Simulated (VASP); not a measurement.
# PbSe (Fm-3m) in VASP: a series of runs, part 2 of 2

VASP 6.6.1. The steps go on from the part before.

## 3. Single point, PBE (30.92 Å³/atom)

This run uses another cell than the first one, of 30.92 Å³/atom.

Contents of INCAR:

```
  PREC = Accurate
  ENCUT = 500
  EDIFF = 1E-6
  ISMEAR = 0
  SIGMA = 0.01
  LREAL = False
  LASPH = True
  NELM = 120
  ALGO = Normal
  ISIF = 2
  LWAVE = False
  LCHARG = False
  GGA = PE
  NBANDS = 17
  GGA_COMPAT = False
```

Contents of KPOINTS:

```
regular mesh
0
Gamma
  6 6 6
```

Contents of POSCAR:

```
PbSe
1.0
    0.0000000000      3.1388096712      3.1388096712
    3.1388096712      0.0000000000      3.1388096712
    3.1388096712      3.1388096712      0.0000000000
Pb Se
1 1
Direct
    0.0000000000      0.0000000000      0.0000000000
    0.5000000000      0.5000000000      0.5000000000
```

Potentials or basis: VASP PAW PBE potentials, release 64 (Pb_d, Se).

Command:

```sh
> cat potpaw_PBE.64/Pb_d/POTCAR potpaw_PBE.64/Se/POTCAR > POTCAR
> mpirun -np 1 vasp_std > vasp.out
```

Run time: 26 s. Hardware: 1 thread of Intel Xeon 8259CL, shared host; peak memory 0.18 GiB.

Results (log left out):

| Item | Value |
| --- | --- |
| Free energy | -8.1940 eV |
| Pressure | -1.3 GPa |
| Band gap on the k mesh | 0.52 eV |

Levels at points of the mesh, in eV from the valence-band top:
```csv
k point,band 7,band 8,band 9,band 10,band 11,band 12,band 13,band 14
"(0.00, 0.00, 0.00)",-6.37,-1.50,-1.50,-1.50,4.59,4.59,4.59,6.72
"(0.50, 0.00, 0.00)",-8.36,-1.14,-1.14,0.00,0.52,1.90,1.90,8.50
"(0.50, 0.50, 0.00)",-7.22,-4.32,-2.73,-2.73,4.06,5.37,5.37,5.78
```

Caveat: spin-orbit coupling is left out, which moves the levels of the heavy elements.

## 4. Single point, PBE (31.82 Å³/atom)

This run uses another cell than the first one, of 31.82 Å³/atom.

Contents of INCAR:

```
SYSTEM = PbSe
PREC = Accurate ; ENCUT = 500
EDIFF = 1E-6 ; ISMEAR = 0
SIGMA = 0.01 ; LREAL = .FALSE.
LASPH = .TRUE. ; NELM = 120
ALGO = Normal ; ISIF = 2
LWAVE = .FALSE. ; LCHARG = .FALSE.
GGA = PE ; NBANDS = 17
GGA_COMPAT = .FALSE.
```

Contents of KPOINTS:

```
regular mesh
0
G
  6 6 6
  0 0 0
```

Contents of POSCAR:

```
PbSe
1.0
    0.0000000000      3.1689923850      3.1689923850
    3.1689923850      0.0000000000      3.1689923850
    3.1689923850      3.1689923850      0.0000000000
Pb Se
1 1
Direct
    0.0000000000      0.0000000000      0.0000000000
    0.5000000000      0.5000000000      0.5000000000
```

Potentials or basis: VASP PAW PBE potentials, release 64 (Pb_d, Se).

Command:

```sh
> cat potpaw_PBE.64/Pb_d/POTCAR potpaw_PBE.64/Se/POTCAR > POTCAR
> mpirun -np 1 vasp_std > vasp.out
```

OUTCAR:

```text
SYSTEM = PbSe
   PREC = Accurate
   ENCUT = 500
   EDIFF = 1E-6
   ISMEAR = 0
   LREAL = .FALSE.
   LASPH = .TRUE.
   NELM = 120
   ISIF = 2
   GGA = PE

 ion  position               nearest neighbor table
   1  0.000  0.000  0.000-   2 3.17   2 3.17   2 3.17   2 3.17   2 3.17   2 3.17
   2  0.500  0.500  0.500-   1 3.17   1 3.17   1 3.17   1 3.17   1 3.17   1 3.17

  LATTYP: Found a face centered cubic cell.
 ALAT       =     6.3379847700

  Lattice vectors:

 A1 = (   0.0000000000,   3.1689923850,   3.1689923850)
 A2 = (   3.1689923850,   0.0000000000,   3.1689923850)
[... 496 lines left out ...]

  FORCE on cell =-STRESS in cart. coord.  units (eV):
  Direction    XX          YY          ZZ          XY          YZ          ZX
  --------------------------------------------------------------------------------------
  -------------------------------------------------------------------------------------
  Total       -0.9567585     -0.9567585     -0.9567585      0.0000000     -0.0000000     -0.0000000
  in kB      -24.0834849    -24.0834849    -24.0834849      0.0000000     -0.0000000     -0.0000000
  external PRESSURE =     -24.0834849 kB  Pullay stress =       0.0000000 kB

 VOLUME and BASIS-vectors are now :
 -----------------------------------------------------------------------------
  energy-cutoff  :      500.00
  volume of cell :       63.65
      direct lattice vectors                 reciprocal lattice vectors
     0.000000000  3.168992385  3.168992385    -0.157778858  0.157778858  0.157778858
     3.168992385  0.000000000  3.168992385     0.157778858 -0.157778858  0.157778858
     3.168992385  3.168992385  0.000000000     0.157778858  0.157778858 -0.157778858

 POSITION                                       TOTAL-FORCE (eV/Angst)
 -----------------------------------------------------------------------------------
      0.00000      0.00000      0.00000        -0.000000      0.000000     -0.000000
      3.16899      3.16899      3.16899         0.000000     -0.000000      0.000000
 -----------------------------------------------------------------------------------
    total drift:                                0.000000      0.000000      0.000000

  FREE ENERGIE OF THE ION-ELECTRON SYSTEM (eV)
  ---------------------------------------------------
  free  energy   TOTEN  =        -8.1732983443 eV

  energy  without entropy=       -8.1732983443  energy(sigma->0) =       -8.17329834
```

OSZICAR:

```text
N       E                     dE             d eps       ncg     rms          rms(c)
DAV:   1     0.153343606155E+03    0.15334E+03   -0.90907E+03   544   0.111E+03
DAV:   2     0.286802493717E+01   -0.15048E+03   -0.14481E+03   595   0.293E+02
DAV:   3    -0.825887881044E+01   -0.11127E+02   -0.11066E+02   680   0.877E+01
DAV:   4    -0.853239900126E+01   -0.27352E+00   -0.27335E+00   670   0.153E+01
DAV:   5    -0.854143004093E+01   -0.90310E-02   -0.90307E-02   791   0.270E+00    0.269E+00
DAV:   6    -0.817305450790E+01    0.36838E+00   -0.98659E-01   793   0.604E+00    0.139E+00
DAV:   7    -0.816992212359E+01    0.31324E-02   -0.13030E-01   648   0.163E+00    0.824E-01
DAV:   8    -0.817390294181E+01   -0.39808E-02   -0.16533E-02   641   0.128E+00    0.221E-01
DAV:   9    -0.817316858715E+01    0.73435E-03   -0.35182E-03   820   0.484E-01    0.763E-02
DAV:  10    -0.817328943678E+01   -0.12085E-03   -0.27512E-04   598   0.101E-01    0.259E-02
DAV:  11    -0.817329816444E+01   -0.87277E-05   -0.42083E-05   696   0.665E-02    0.657E-03
DAV:  12    -0.817329834429E+01   -0.17985E-06   -0.20549E-06   702   0.109E-02
   1 F= -.81732983E+01 E0= -.81732983E+01  d E =-.109123E-62
```

stdout:

```text
POSCAR found type information on POSCAR PbSe
 POSCAR found :  2 types and       2 ions
 scaLAPACK will be used
 LDA part: xc-table for (Slater+PW92), standard interpolation
 POSCAR, INCAR and KPOINTS ok, starting setup
 FFT: planning ... GRIDC
 FFT: planning ... GRID_SOFT
 FFT: planning ... GRID
 WAVECAR not read
 entering main loop
```

Run time: 35 s. Hardware: 1 thread of Intel Xeon 8259CL, shared host; peak memory 0.2 GiB.

Results:

- Free energy: -8.1733 eV
- Pressure: -2.4 GPa
- Band gap on the k mesh: 0.59 eV

Caveat: spin-orbit coupling is left out, which moves the levels of the heavy elements.

## 5. Single point, r2SCAN (27.70 Å³/atom)

This run uses another cell than the first one, of 27.70 Å³/atom.

Contents of POSCAR:

```
PbSe
1.0
    0.0000000000      3.0256329074      3.0256329074
    3.0256329074      0.0000000000      3.0256329074
    3.0256329074      3.0256329074      0.0000000000
Pb Se
1 1
Direct
    0.0000000000      0.0000000000      0.0000000000
    0.5000000000      0.5000000000      0.5000000000
```

Contents of INCAR.step1:

```
SYSTEM = PbSe
PREC = Accurate ; ENCUT = 550
ISMEAR = 0 ; SIGMA = 0.01
LREAL = .FALSE. ; LASPH = .TRUE.
NELM = 120 ; NBANDS = 17
GGA = PE ; ALGO = Normal
EDIFF = 1E-5 ; LWAVE = .TRUE.
LCHARG = .FALSE. ; GGA_COMPAT = .FALSE.
```

Contents of INCAR.step2:

```
SYSTEM = PbSe
PREC = Accurate ; ENCUT = 550
EDIFF = 1E-6 ; ISMEAR = 0
SIGMA = 0.01 ; LREAL = .FALSE.
LASPH = .TRUE. ; NELM = 120
ALGO = Normal ; ISIF = 2
LWAVE = .FALSE. ; LCHARG = .FALSE.
METAGGA = R2SCAN ; LMIXTAU = .TRUE.
NBANDS = 17 ; ISTART = 1
GGA_COMPAT = .FALSE.
```

Contents of KPOINTS:

```
Automatic mesh
0
G
  6 6 6
  0 0 0
```

Command:

```sh
> cat potpaw_PBE.64/Pb_d/POTCAR potpaw_PBE.64/Se/POTCAR > POTCAR
> cp INCAR.step1 INCAR
> mpirun -np 1 vasp_std > vasp.out
> cp INCAR.step2 INCAR
> mpirun -np 1 vasp_std > vasp.out
```

Run time: 2.3 min. Hardware: 1 thread of Intel Xeon 8259CL, shared host; peak memory 0.21 GiB.

The run converged. Its results:

```
Free energy            : -71.9022 eV
Pressure               : 3.7 GPa
Band gap on the k mesh : 0.45 eV
```

Levels at points of the mesh, in eV from the valence-band top:
```csv
k point,band 8,band 9,band 10,band 11,band 12,band 13
"(0.00, 0.00, 0.00)",-2.25,-2.25,-2.25,5.07,5.07,5.07
"(0.50, 0.00, 0.00)",-1.80,-1.80,0.00,0.45,1.79,1.79
"(0.50, 0.50, 0.00)",-5.51,-3.67,-3.67,3.83,6.09,6.09
```

Caveat: the cell stands under pressure; the PAW data sets were made with another functional, which shifts forces and pressure a little; spin-orbit coupling is left out, which moves the levels of the heavy elements. A k mesh can miss the band edges.

## 6. The runs side by side

| level | cell | cutoff (eV) | gap on the mesh (eV) | pressure (GPa) |
| --- | --- | --- | --- | --- |
| PBE | a = 4.351 Å, angles 60.0°, 2 atoms | 500 | 0.34 | 1.5 |
| PBE | a = 4.439 Å, angles 60.0°, 2 atoms | 500 | 0.52 | -1.3 |
| PBE | a = 4.482 Å, angles 60.0°, 2 atoms | 500 | 0.59 | -2.4 |
| r2SCAN | a = 4.279 Å, angles 60.0°, 2 atoms | 550 | 0.45 | 3.7 |

Alike in all rows: task single point; potentials or basis VASP PAW PBE potentials, release 64 (Pb_d, Se); no spin polarisation; k mesh 6 × 6 × 6; smearing gaussian 0.01 eV.

Caveats: spin-orbit coupling is left out, which moves the levels of the heavy elements; the cell stands under pressure (at least some runs); the PAW data sets were made with another functional, which shifts forces and pressure a little (at least some runs).

Total energies depend on the potentials used, so only differences within one code and one set of settings carry meaning.
